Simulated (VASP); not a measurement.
Write the native input for VASP 6.6.1 that does the following.

| Property | Result |
| --- | --- |
| Task | electric field gradients |
| Functional | PBE |
| Potentials or basis | VASP PAW PBE potentials, release 64 (Lu) |
| Cutoff | 520 eV |
| k mesh | 13 × 13 × 13 |
| Occupations | fermi-dirac, width 0.03 eV |
| Spin | no spin polarisation |
| Dipole correction | no |
| Further INCAR settings | ALGO = Normal; EDIFF = 1e-08; NBANDS = 18 |

The structure of Lu lies in POSCAR:

```
Lu
1.0
    3.1380053472      0.0000000000      0.0000000000
    0.0000000000      3.1380053472      0.0000000000
    0.0000000000      0.0000000000      3.1380053472
Lu
1
Direct
    0.0000000000      0.0000000000      0.0000000000
```

This isn't the form of Lu at room conditions, which is hcp.

The input as run:

INCAR

```
SYSTEM = Lu
ALGO = Normal
EDIFF = 1E-8
ENCUT = 520
GGA = PE
ISIF = 2
ISMEAR = -1
LASPH = .TRUE.
LCHARG = .FALSE.
LEFG = .TRUE.
LREAL = .FALSE.
LWAVE = .FALSE.
NBANDS = 18
NELM = 100
PREC = Accurate
SIGMA = 0.03
```

KPOINTS

```
k-points
0
G
  13 13 13
  0 0 0
```

Potentials or basis: VASP PAW PBE potentials, release 64 (Lu).

The run is started by

```bash
$ cat potpaw_PBE.64/Lu/POTCAR > POTCAR
$ mpirun -np 1 vasp_std > vasp.out
```

Results of the run:

The pressure is 2.1 GPa. The band gap on the k mesh is zero (an odd number of electrons rules out a gap without spin polarisation) and the largest electric field gradient by atom is under 0.05 V/Å² on every atom.

Caveat: spin-orbit coupling is left out, which moves the levels of the heavy elements.

Wall time 23 s on 1 thread of Intel Xeon 8481C, with other jobs on the host, peak memory 0.18 GiB.
